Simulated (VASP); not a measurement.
# Mo in VASP: notebook, part 2 of 2

VASP 6.6.1.

## 3. Single point, PBE

The input, INCAR:

```
SYSTEM = Mo
PREC = Accurate
ENCUT = 520
EDIFF = 1E-6
ISMEAR = -1
SIGMA = 0.1
LREAL = .False.
LASPH = .True.
NELM = 60
ALGO = Normal
ISIF = 2
LWAVE = .False.
LCHARG = .False.
LDIPOL = .True.
IDIPOL = 3
DIPOL = 0.5 0.5 0.500
GGA = PE
NBANDS = 28
```

The input, KPOINTS:

```
regular mesh
0
Gamma
  10 10 1
  0 0 0
```

The input, POSCAR:

```
Mo
1.0
    4.4701026544      0.0000000000      0.0000000000
   -2.2350513272      3.8712224563      0.0000000000
    0.0000000000      0.0000000000      9.8680000000
Mo
3
Direct
    0.1666666667      0.3333333333      0.4560181797
    0.5000000000      1.0000000000      0.5000000062
    0.8333333333      0.6666666667      0.5439818203
```

Potentials or basis: VASP PAW PBE potentials, release 64 (Mo_sv).

Launch:

```bash
$ cat potpaw_PBE.64/Mo_sv/POTCAR > POTCAR
$ mpirun -np 1 vasp_std > vasp.out
```

OUTCAR:

```text
SYSTEM = Mo
   PREC = Accurate
   ENCUT = 520
   EDIFF = 1E-6
   ISMEAR = -1
   LREAL = .False.
   LASPH = .True.
   NELM = 60
   ISIF = 2
   GGA = PE

 ion  position               nearest neighbor table
   1  0.167  0.333  0.456-   2 2.62   2 2.62   2 2.62   3 2.72   3 2.72   3 2.72
   2  0.500  0.000  0.500-   3 2.62   3 2.62   3 2.62   1 2.62   1 2.62   1 2.62
   3  0.833  0.667  0.544-   2 2.62   2 2.62   2 2.62   1 2.72   1 2.72   1 2.72

  LATTYP: Found a hexagonal cell.
 ALAT       =     4.4701026544
 C/A-ratio  =     2.2075555670

  Lattice vectors:

 A1 = (   4.4701026544,   0.0000000000,   0.0000000000)
 A2 = (  -2.2350513272,   3.8712224563,   0.0000000000)
 A3 = (   0.0000000000,   0.0000000000,   9.8680000000)

Analysis of symmetry for initial positions (statically):
=====================================================================
 Subroutine PRICEL returns:
 Original cell was already a primitive cell.

 Routine SETGRP: Setting up the symmetry group for a
 hexagonal supercell.

 Subroutine GETGRP returns: Found 12 space group operations
 (whereof  4 operations were pure point group operations)
 out of a pool of 24 trial point group operations.

[... 161 lines left out ...]
 fundamental gap:      0.0278770064
 Fermi energy:         0.3651013676

 k-point     1 :       0.0000    0.0000    0.0000
  band No.  band energies     occupation
      1     -60.7082      2.00000
      2     -60.4451      2.00000
      3     -60.2280      2.00000
      4     -34.9961      2.00000
      5     -34.9961      2.00000
      6     -34.8684      2.00000
[... 423 lines left out ...]
     27       2.5034      0.00000
     28       3.2131      0.00000

------------------------ aborting loop because EDIFF is reached ----------------------------------------

 vacuum level on the upper side and lower side of the slab       (xc-potential included)        -0.674        -0.674

  FORCE on cell =-STRESS in cart. coord.  units (eV):
  Direction    XX          YY          ZZ          XY          YZ          ZX
  --------------------------------------------------------------------------------------
  -------------------------------------------------------------------------------------
  Total       -4.6002870     -4.6002870     -0.0536448     -0.0000000      0.0000000      0.0000000
  in kB      -43.1619191    -43.1619191     -0.5033188     -0.0000000      0.0000000      0.0000000
  external PRESSURE =     -28.9423857 kB  Pullay stress =       0.0000000 kB

 VOLUME and BASIS-vectors are now :
 -----------------------------------------------------------------------------
  energy-cutoff  :      520.00
  volume of cell :      170.76
      direct lattice vectors                 reciprocal lattice vectors
     4.470102654  0.000000000  0.000000000     0.223708509  0.129158168  0.000000000
    -2.235051327  3.871222456  0.000000000     0.000000000  0.258316336  0.000000000
     0.000000000  0.000000000  9.868000000     0.000000000  0.000000000  0.101337657

 POSITION                                       TOTAL-FORCE (eV/Angst)
 -----------------------------------------------------------------------------------
      0.00000      1.29041      4.49999         0.000000      0.000000     -0.018680
      2.23505      0.00000      4.93400        -0.000000      0.000000      0.000000
      2.23505      2.58081      5.36801        -0.000000      0.000000      0.018680
 -----------------------------------------------------------------------------------
    total drift:                                0.000001     -0.000000     -0.000225

  FREE ENERGIE OF THE ION-ELECTRON SYSTEM (eV)
  ---------------------------------------------------
  free  energy   TOTEN  =       -26.2153015698 eV

  energy  without entropy=      -26.0859592564  energy(sigma->0) =      -26.15063041

 vacuum level on the upper side and lower side of the slab         3.703         3.703
```

OSZICAR:

```text
N       E                     dE             d eps       ncg     rms          rms(c)
DAV:   1     0.361735601809E+03    0.36174E+03   -0.26452E+04  1048   0.131E+03
DAV:   2    -0.167179295676E+02   -0.37845E+03   -0.37171E+03   976   0.373E+02
DAV:   3    -0.280132524191E+02   -0.11295E+02   -0.10842E+02  1024   0.570E+01
DAV:   4    -0.282945712822E+02   -0.28132E+00   -0.27642E+00  1012   0.739E+00
DAV:   5    -0.283014926787E+02   -0.69214E-02   -0.69086E-02  1016   0.102E+00    0.167E+01
DAV:   6    -0.267600668926E+02    0.15414E+01   -0.40349E+00   980   0.147E+01    0.667E+00
DAV:   7    -0.273055700610E+02   -0.54550E+00   -0.86062E+00   984   0.164E+01    0.812E+00
DAV:   8    -0.262361922090E+02    0.10694E+01   -0.56587E+00   924   0.116E+01    0.129E+00
DAV:   9    -0.262188595373E+02    0.17333E-01   -0.17721E-01   992   0.257E+00    0.663E-01
DAV:  10    -0.262125958856E+02    0.62637E-02   -0.13464E-02  1048   0.735E-01    0.244E-01
DAV:  11    -0.262112410024E+02    0.13549E-02   -0.70483E-03  1092   0.558E-01    0.135E-01
DAV:  12    -0.262123486534E+02   -0.11077E-02   -0.31504E-03  1000   0.292E-01    0.764E-02
DAV:  13    -0.262141064879E+02   -0.17578E-02   -0.13259E-03  1036   0.178E-01    0.425E-02
DAV:  14    -0.262150867138E+02   -0.98023E-03   -0.38229E-04   908   0.107E-01    0.177E-02
DAV:  15    -0.262153008846E+02   -0.21417E-03   -0.13070E-04   840   0.662E-02    0.832E-03
DAV:  16    -0.262153015698E+02   -0.68529E-06   -0.41949E-06   888   0.123E-02
   1 F= -.26215302E+02 E0= -.26150630E+02  d E =-.129342E+00
```

Wall time 33 s (1 thread of Intel Xeon 6975P-C (Granite Rapids), shared host); peak memory 0.31 GiB.

Results:

| Item | Value |
| --- | --- |
| Free energy | -26.2153 eV |
| Largest force | 0.019 eV/Å |
| Band gap on the k mesh | zero (band 21 reaches 0.72 eV, above the bottom of band 22 at 0.26 eV) |

Forces in eV/Å, atoms in the order of the input:
```
Mo   0.000  0.000 -0.019
Mo   0.000  0.000  0.000
Mo   0.000  0.000  0.019
```

## 4. Single point, PBE

This run uses another cell than the first one, of 102.82 Å³/atom, 1.806 times its volume.

The input, INCAR:

```
SYSTEM = Mo
PREC = Accurate ; ENCUT = 520
EDIFF = 1E-6 ; ISMEAR = -1
SIGMA = 0.1 ; LREAL = .FALSE.
LASPH = .TRUE. ; NELM = 60
ALGO = Normal ; ISIF = 2
LWAVE = .FALSE. ; LCHARG = .FALSE.
LDIPOL = .TRUE. ; IDIPOL = 3
DIPOL = 0.5 0.5 0.500 ; GGA = PE
NBANDS = 28
```

The input, KPOINTS:

```
regular mesh
0
G
  10 10 1
  0 0 0
```

The input, POSCAR:

```
Mo
1.0
    4.4701026544      0.0000000000      0.0000000000
   -2.2350513272      3.8712224563      0.0000000000
    0.0000000000      0.0000000000     17.8249000000
Mo
3
Direct
    0.1666666665      0.3333333335      0.4488100420
    0.5000000005      0.9999999995      0.4999999998
    0.8333333335      0.6666666665      0.5511899580
```

Launch:

```bash
$ cat potpaw_PBE.64/Mo_sv/POTCAR > POTCAR
$ mpirun -np 1 vasp_std > vasp.out
```

Wall time 94 s (1 thread of Intel Xeon 6975P-C (Granite Rapids), shared host); peak memory 0.45 GiB.

The run converged. Its results:

```
Free energy            : -25.1714 eV
Largest force          : 2.372 eV/Å
Band gap on the k mesh : zero (band 21 reaches -1.13 eV, above the bottom of band 22 at -1.25 eV)
```

Forces in eV/Å, atoms in the order of the input:
```
Mo   0.000  0.000  2.372
Mo   0.000  0.000  0.000
Mo   0.000  0.000 -2.372
```

Levels at points of the mesh, in eV from the Fermi level:
| k point | band 17 | band 18 | band 19 | band 20 | band 21 | band 22 | band 23 | band 24 | band 25 | band 26 |
| --- | --- | --- | --- | --- | --- | --- | --- | --- | --- | --- |
| (0.00, 0.00, 0.00) | -1.54 | -1.54 | -1.10 | -1.10 | -0.43 | 0.06 | 0.27 | 0.95 | 0.95 | 1.80 |
| (0.50, 0.00, 0.00) | -1.80 | -1.15 | -1.04 | -0.66 | -0.56 | -0.05 | 0.46 | 0.89 | 0.94 | 1.65 |
